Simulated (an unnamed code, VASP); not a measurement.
## Two plane-wave programs on Cs2B

```
Cs B
1.0
     3.78717    0.00000    0.00000
    -1.89359    3.27979    0.00000
     0.00000    0.00000   14.73056
Cs B
4 2
Direct
  0.33333 0.66667 0.62750
  0.66667 0.33333 0.12750
  0.33333 0.66667 0.87250
  0.66667 0.33333 0.37250
  0.33333 0.66667 0.25000
  0.66667 0.33333 0.75000
```

Alike in both runs: task relaxation of cell and atoms; functional PBE; k mesh 6 × 6 × 2; occupations gaussian, width 0.1 eV; no spin polarisation.

|  | VASP | unnamed code |
| --- | --- | --- |
| version | VASP 6.6.1 | unnamed code |
| potentials or method | VASP PAW PBE potentials, release 64 (Cs_sv, B), cutoff 600 eV | scalar-relativistic, plane waves, PAW |
| valence electrons in the cell | 42 | 42 |

VASP gave:

```
gap on the k mesh at the Fermi level, each at its own relaxed structure (eV) : none
relaxed volume (Å³/atom)                                                     : 57.34
relaxed length of the cell vector where the two differ most in proportion (Å)              : 4.700
```

Q: Which values does the unnamed code return?

A: gap on the k mesh at the Fermi level, each at its own relaxed structure (eV): none; relaxed volume (Å³/atom): 56.82; relaxed length of the cell vector where the two differ most in proportion (Å): 4.663.

A gap of «none» marks a metal or a gap that the smearing closes.

Spin-orbit coupling is off throughout. Noted on VASP's run: the volume moved by over 15 %.

Cost of the runs:

|  | VASP | unnamed code |
| --- | --- | --- |
| wall time | not given | 70 s |
| run on | 1 core | 1 thread |
| processor | virtual AMD Turin | Arm Neoverse V1 |
| launch command | `mpirun -np 1 vasp_std > vasp.out` | `dft run input.yaml --threads 1 --pin off --max-ram 2560MiB --backend cpu --events-out ev --progress --plain --runs-dir out` |

Each run was timed once on a host shared with other jobs, which can slow it. The unnamed code's time covers its whole relaxation, of 9 steps. The unnamed code was a development build.
